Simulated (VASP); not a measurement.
Crystal: KBr.

```
CELL_PARAMETERS angstrom
0.00000 3.30225 3.30225
3.30225 0.00000 3.30225
3.30225 3.30225 0.00000
ATOMIC_POSITIONS crystal
K 0.00000 0.00000 0.00000
Br 0.50000 0.50000 0.50000
```

Program: VASP 6.6.1. Alike in all runs: potentials or basis VASP PAW PBE potentials, release 64 (K_sv, Br); no spin polarisation; cell as given; cutoff (eV) 520; smearing gaussian 0.01 eV.

Order these runs on this cell by their band gap on the k mesh, lowest first.
A. level HSE06; k mesh 4 × 4 × 4; grid for exact exchange (PRECFOCK) Normal; share of exact exchange 0.25; screening parameter 0.2079 1/Å
B. level PBE0; k mesh 4 × 4 × 4; grid for exact exchange (PRECFOCK) Normal; share of exact exchange 0.25
C. level r2SCAN; k mesh 6 × 6 × 6
D. level PBE; k mesh 4 × 4 × 4

D (4.43 eV), C (5.07 eV), A (5.59 eV), B (6.32 eV).

Run times: 4 timed runs behind this (inputs of 2 atoms) took 17 s to 26 min of wall time each, on one MPI rank of Intel Xeon Platinum 8488C (Sapphire Rapids). The hosts were shared with other jobs.
